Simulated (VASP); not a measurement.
# Si3N4 (I-43d) in VASP: further runs

The runs below take Si3N4 through relaxation of the atoms, single point, with PBEsol.

All numbers are computed with VASP 6.6.1; they aren't measurements. Logs are shortened: lines on timing, memory, paths and dates and some standing lists are left out, and cuts for length are marked.

### 1 The cell of the first run

It takes space group I-43d (No. 220, cubic). The conventional cell has a = 6.663 Å, b = 6.663 Å, c = 6.663 Å, α = 90.00°, β = 90.00°, γ = 90.00°. Si (site symmetry -4) has 4 N at 1.80 Å within 2.4 Å. Within 2.4 Å of N (site symmetry 3) lie 3 Si at 1.80 Å.

### 2 Relaxation of the atoms, PBEsol (10.57 Å³/atom)

The input, INCAR:

```
SYSTEM = Si3N4
PREC = Accurate
ENCUT = 520
EDIFF = 1E-6
ISMEAR = 0
SIGMA = 0.02
LREAL = .FALSE.
LASPH = .TRUE.
NELM = 80
ALGO = Normal
ISIF = 2
LWAVE = .FALSE.
LCHARG = .FALSE.
GGA = PS
IBRION = 2
NSW = 50
EDIFFG = -0.01
```

The input, KPOINTS:

```
Automatic mesh
0
G
  6 6 6
  0 0 0
```

The input, POSCAR:

```
Si3N4
1.0
   -3.3317251921      3.3317251921      3.3317251921
    3.3317251921     -3.3317251921      3.3317251921
    3.3317251921      3.3317251921     -3.3317251921
Si N
6 8
Direct
    0.2500000000      0.1250000000      0.8750000000
    0.8750000000      0.2500000000      0.1250000000
    0.7500000000      0.3750000000      0.6250000000
    0.6250000000      0.7500000000      0.3750000000
    0.1250000000      0.8750000000      0.2500000000
    0.3750000000      0.6250000000      0.7500000000
    0.5658240346      0.5658240346      0.5658240346
    0.4341759654      0.5000000000      0.0000000000
    0.5000000000      0.0000000000      0.9341759654
    0.0000000000      0.4341759654      0.5000000000
    0.9341759654      0.5000000000      0.0000000000
    0.0658240346      0.0658240346      0.0658240346
    0.0000000000      0.9341759654      0.5000000000
    0.5000000000      0.0000000000      0.4341759654
```

Potentials or basis: VASP PAW PBE potentials, release 64 (Si, N).

The run is started by

```
$ cat potpaw_PBE.64/Si/POTCAR potpaw_PBE.64/N/POTCAR > POTCAR
$ mpirun -np 1 vasp_std > vasp.out
```

OUTCAR:

```text
SYSTEM = Si3N4
   PREC = Accurate
   ENCUT = 520
   EDIFF = 1E-6
   ISMEAR = 0
   LREAL = .FALSE.
   LASPH = .TRUE.
   NELM = 80
   ISIF = 2
   GGA = PS
   IBRION = 2
   NSW = 50
   EDIFFG = -0.01

 ion  position               nearest neighbor table
   1  0.250  0.125  0.875-   9 1.80  13 1.80  12 1.80   8 1.80   6 3.12   2 3.12   4 3.12   2 3.12
                             5 3.12   6 3.12   4 3.12   5 3.12
   2  0.875  0.250  0.125-  10 1.80  12 1.80  11 1.80   9 1.80   3 3.12   5 3.12   1 3.12   3 3.12
                             1 3.12   6 3.12   5 3.12   6 3.12
   3  0.750  0.375  0.625-   7 1.80  11 1.80  10 1.80  14 1.80   4 3.12   6 3.12   2 3.12   2 3.12
                             4 3.12   5 3.12   6 3.12   5 3.12
   4  0.625  0.750  0.375-   8 1.80  14 1.80  13 1.80   7 1.80   6 3.12   1 3.12   3 3.12   3 3.12
                             5 3.12   1 3.12   5 3.12   6 3.12
   5  0.125  0.875  0.250-  11 1.80  12 1.80  13 1.80  14 1.80   3 3.12   1 3.12   2 3.12   4 3.12
                             4 3.12   2 3.12   3 3.12   1 3.12
   6  0.375  0.625  0.750-  10 1.80   8 1.80   9 1.80   7 1.80   2 3.12   1 3.12   3 3.12   4 3.12
                             1 3.12   4 3.12   3 3.12   2 3.12
   7  0.566  0.566  0.566-   3 1.80   4 1.80   6 1.80
   8  0.434  0.500  0.000-   4 1.80   1 1.80   6 1.80
   9  0.500  0.000  0.934-   1 1.80   6 1.80   2 1.80
  10  0.000  0.434  0.500-   2 1.80   6 1.80   3 1.80
  11  0.934  0.500  0.000-   3 1.80   5 1.80   2 1.80
  12  0.066  0.066  0.066-   2 1.80   1 1.80   5 1.80
  13  0.000  0.934  0.500-   1 1.80   4 1.80   5 1.80
  14  0.500  0.000  0.434-   4 1.80   5 1.80   3 1.80

  LATTYP: Found a body centered cubic cell.
 ALAT       =     6.6634503842

  Lattice vectors:

 A1 = (  -3.3317251921,   3.3317251921,   3.3317251921)
 A2 = (   3.3317251921,  -3.3317251921,   3.3317251921)
 A3 = (   3.3317251921,   3.3317251921,  -3.3317251921)

Analysis of symmetry for initial positions (statically):
=====================================================================
 Subroutine PRICEL returns:
 Original cell was already a primitive cell.

 Routine SETGRP: Setting up the symmetry group for a
 body centered cubic supercell.

 Subroutine GETGRP returns: Found 24 space group operations
 (whereof  3 operations were pure point group operations)
 out of a pool of 48 trial point group operations.

The static configuration has the point symmetry C_3 .
 The point group associated with its full space group is T_d .

Analysis of symmetry for dynamics (positions and initial velocities):
=====================================================================
 Subroutine PRICEL returns:
 Original cell was already a primitive cell.

 Routine SETGRP: Setting up the symmetry group for a
 body centered cubic supercell.

 Subroutine GETGRP returns: Found 24 space group operations
 (whereof  3 operations were pure point group operations)
 out of a pool of 48 trial point group operations.

The dynamic configuration has the point symmetry C_3 .
 The point group associated with its full space group is T_d .

 Subroutine INISYM returns: Found 24 space group operations
 (whereof  3 operations are pure point group operations),
 and found     1 'primitive' translations

----------------------------------------------------------------------------------------

                                     Primitive cell

  volume of cell :     147.9338

  direct lattice vectors                    reciprocal lattice vectors
    -3.331725192  3.331725192  3.331725192     0.000000000  0.150072401  0.150072401
     3.331725192 -3.331725192  3.331725192     0.150072401  0.000000000  0.150072401
     3.331725192  3.331725192 -3.331725192     0.150072401  0.150072401  0.000000000

  length of vectors
     5.770717310  5.770717310  5.770717310     0.212234425  0.212234425  0.212234425

  position of ions in fractional coordinates (direct lattice)
     0.250000000  0.125000000  0.875000000
     0.875000000  0.250000000  0.125000000
     0.750000000  0.375000000  0.625000000
     0.625000000  0.750000000  0.375000000
     0.125000000  0.875000000  0.250000000
     0.375000000  0.625000000  0.750000000
     0.565824035  0.565824035  0.565824035
     0.434175965  0.500000000  0.000000000
     0.500000000  0.000000000  0.934175965
     0.000000000  0.434175965  0.500000000
     0.934175965  0.500000000  0.000000000
     0.065824035  0.065824035  0.065824035
     0.000000000  0.934175965  0.500000000
     0.500000000  0.000000000  0.434175965

  ion indices of the primitive-cell ions
   primitive index   ion index
                 1           1
                 2           2
                 3           3
                 4           4
                 5           5
                 6           6
                 7           7
                 8           8
                 9           9
                10          10
                11          11
                12          12
                13          13
                14          14

----------------------------------------------------------------------------------------

 KPOINTS: Automatic mesh

Automatic generation of k-mesh.
 Grid dimensions read from file:
 generate k-points for:    6    6    6

 Generating k-lattice:

  Cartesian coordinates                     Fractional coordinates (reciprocal lattice)
     0.000000000  0.025012067  0.025012067     0.166666667  0.000000000  0.000000000
     0.025012067  0.000000000  0.025012067     0.000000000  0.166666667  0.000000000
     0.025012067  0.025012067  0.000000000     0.000000000  0.000000000  0.166666667

  Length of vectors
     0.035372404  0.035372404  0.035372404

  Shift w.r.t. Gamma in fractional coordinates (k-lattice)
     0.000000000  0.000000000  0.000000000

 Subroutine IBZKPT returns following result:
 ===========================================

 Found     16 irreducible k-points:

 Following reciprocal coordinates:
            Coordinates               Weight
  0.000000  0.000000  0.000000      1.000000
  0.166667  0.000000  0.000000     12.000000
  0.333333  0.000000  0.000000     12.000000
  0.500000  0.000000  0.000000      6.000000
  0.166667  0.166667  0.000000     24.000000
  0.333333  0.166667  0.000000     48.000000
[... 8 lines left out ...]
  0.500000  0.500000  0.333333     12.000000
  0.500000  0.500000  0.500000      1.000000
   k-points           NKPTS =     16   k-points in BZ     NKDIM =     16   number of bands    NBANDS=     40
   number of dos      NEDOS =    301   number of ions     NIONS =     14
   total plane-waves  NPLWV = 110592
   dimension x,y,z NGX =    48 NGY =   48 NGZ =   48
   dimension x,y,z NGXF=    96 NGYF=   96 NGZF=   96
   ions per type =               6   8
   NGX,Y,Z   is equivalent  to a cutoff of  13.83, 13.83, 13.83 a.u.
   NGXF,Y,Z  is equivalent  to a cutoff of  27.66, 27.66, 27.66 a.u.
 SYSTEM =  Si3N4
   PREC   = accura    normal or accurate (medium, high low for compatibility)
   ISTART =      0    job   : 0-new  1-cont  2-samecut
   ICHARG =      2    charge: 1-file 2-atom 10-const
   ISPIN  =      1    spin polarized calculation?
   LNONCOLLINEAR =      F non collinear calculations
   LSORBIT =      F    spin-orbit coupling
   LASPH  =      T    aspherical Exc in radial PAW
   ENCUT  =  520.0 eV  38.22 Ry    6.18 a.u.  10.73 10.73 10.73*2*pi/ulx,y,z
   NELM   =     80;   NELMIN=  2; NELMDL= -5     # of ELM steps
   EDIFF  = 0.1E-05   stopping-criterion for ELM
   LREAL  =      F    real-space projection
   EDIFFG = -.1E-01   stopping-criterion for IOM
   NSW    =     50    number of steps for IOM
   IBRION =      2    ionic relax: 0-MD 1-quasi-New 2-CG
   NFREE  =      1    steps in history (QN), initial steepest desc. (CG)
   ISIF   =      2    stress and relaxation
   ISYM   =      2    0-nonsym 1-usesym 2-fastsym
   POTIM  = 0.5000    time-step for ionic-motion
   TEBEG  =    0.0;   TEEND  =   0.0 temperature during run
   PSTRESS=    0.0 pullay stress
   NELECT =      64.0000    total number of electrons
   NUPDOWN=      -1.0000    fix difference up-down
   EMIN   =  10.00;   EMAX   =-10.00  energy-range for DOS
   EFERMI =   0.00;   METHOD = LEGACY
   ISMEAR =     0;   SIGMA  =   0.02  broadening in eV -4-tet -1-fermi 0-gaus
   EFERMI_NEDOS =   21; number of points for ismear=-14 and -15
   IALGO  =     38    algorithm
   IMIX   =      4    mixing-type and parameters
     AMIX     =   0.40;   BMIX     =  1.00
     AMIX_MAG =   1.60;   BMIX_MAG =  1.00
  volume/ion in A,a.u.               =      10.57        71.31
  Fermi-wavevector in a.u.,A,eV,Ry     =   1.238166  2.339795 20.858491  1.533056
  Thomas-Fermi vector in A             =   2.372703
   LORBIT       =      0    0 simple, 1 ext, 2 COOP (PROOUT), +10 PAW based schemes
   GGA     = PS    functional components
   LHFCALC =     F    Hartree Fock is set to
   AEXX    =    0.0000 exact exchange contribution
   IVDW    =     0    specifies the selected vdW correction
   LEPSILON=     F    determine dielectric tensor
   LRPA    =     F    only Hartree local field effects (RPA)
 conjugate gradient relaxation of ions
 non-spin polarized calculation
 Gauss-broadening in eV      SIGMA  =   0.02
  energy-cutoff  :      520.00
  volume of cell :      147.93
 maximum number of plane-waves:      4028
 NGX is ok and might be reduce to    48

--------------------------------------- Ionic step        1  -------------------------------------------

 number of electron      63.9999999 magnetization

 Free energy of the ion-electron system (eV)
  ---------------------------------------------------
  ext. energy  EPLUGINS =         0.00000000
  ---------------------------------------------------
  free energy    TOTEN  =      -118.28806202 eV

  energy without entropy =     -118.28806202  energy(sigma->0) =     -118.28806202

------------------------ aborting loop because EDIFF is reached ----------------------------------------

  FORCE on cell =-STRESS in cart. coord.  units (eV):
  Direction    XX          YY          ZZ          XY          YZ          ZX
  --------------------------------------------------------------------------------------
  -------------------------------------------------------------------------------------
  Total      -19.2812015    -19.2812015    -19.2812015      0.0000000      0.0000000     -0.0000000
  in kB     -208.8224404   -208.8224404   -208.8224404      0.0000000      0.0000000     -0.0000000
  external PRESSURE =    -208.8224404 kB  Pullay stress =       0.0000000 kB
[... 129 lines left out ...]
  energy  without entropy=     -118.2912896931  energy(sigma->0) =     -118.29128969

--------------------------------------- Ionic step        4  -------------------------------------------

 number of electron      63.9999997 magnetization

 Free energy of the ion-electron system (eV)
  ---------------------------------------------------
  ext. energy  EPLUGINS =         0.00000000
  ---------------------------------------------------
  free energy    TOTEN  =      -118.29145592 eV

  energy without entropy =     -118.29145592  energy(sigma->0) =     -118.29145592

 E-fermi :   6.7718     XC(G=0): -11.1933

 val. band max:        6.6812669790   @ k =   0.3333   0.3333   0.0000
 cond. band min:      10.2560951034   @ k =  -0.1667   0.1667   0.1667
 fundamental gap:      3.5748281244
 Fermi energy:         6.7718184577

 k-point     1 :       0.0000    0.0000    0.0000
  band No.  band energies     occupation
      1     -10.8454      2.00000
      2      -8.2372      2.00000
      3      -8.2372      2.00000
      4      -8.2372      2.00000
      5      -7.7315      2.00000
      6      -7.7315      2.00000
[... 718 lines left out ...]
  FREE ENERGIE OF THE ION-ELECTRON SYSTEM (eV)
  ---------------------------------------------------
  free  energy   TOTEN  =      -118.2914559160 eV

  energy  without entropy=     -118.2914559160  energy(sigma->0) =     -118.29145592

 reached required accuracy - stopping structural energy minimisation
```

Wall time 6.6 min (1 thread of Intel Xeon 8481C, shared host); peak memory 0.35 GiB.

What came out:

* Free energy: -118.2915 eV
* Energy gained by relaxing: 0.2 meV/atom
* Ionic steps: 4
* Pressure after relaxing: -20.7 GPa
* Band gap on the k mesh: 3.57 eV (least direct gap 3.65 eV)

Step by step:
```csv
step,energy change (eV),largest force (eV/Å),pressure (GPa)
1,0.0000,0.0695,-20.88
2,-0.0016,0.0497,-20.83
3,-0.0032,0.0135,-20.73
4,-0.0034,0.0017,-20.70
```

Final structure:
```
CELL_PARAMETERS angstrom
-3.33173 3.33173 3.33173
3.33173 -3.33173 3.33173
3.33173 3.33173 -3.33173
ATOMIC_POSITIONS crystal
Si 0.25000 0.12500 0.87500
Si 0.87500 0.25000 0.12500
Si 0.75000 0.37500 0.62500
Si 0.62500 0.75000 0.37500
Si 0.12500 0.87500 0.25000
Si 0.37500 0.62500 0.75000
N 0.56786 0.56786 0.56786
N 0.43214 0.50000 0.00000
N 0.50000 0.00000 0.93214
N 0.00000 0.43214 0.50000
N 0.93214 0.50000 0.00000
N 0.06786 0.06786 0.06786
N 0.00000 0.93214 0.50000
N 0.50000 0.00000 0.43214
```

Caveat: the PAW data sets were made with another functional, which shifts forces and pressure a little.

(Part 1 of 2 ends here.)
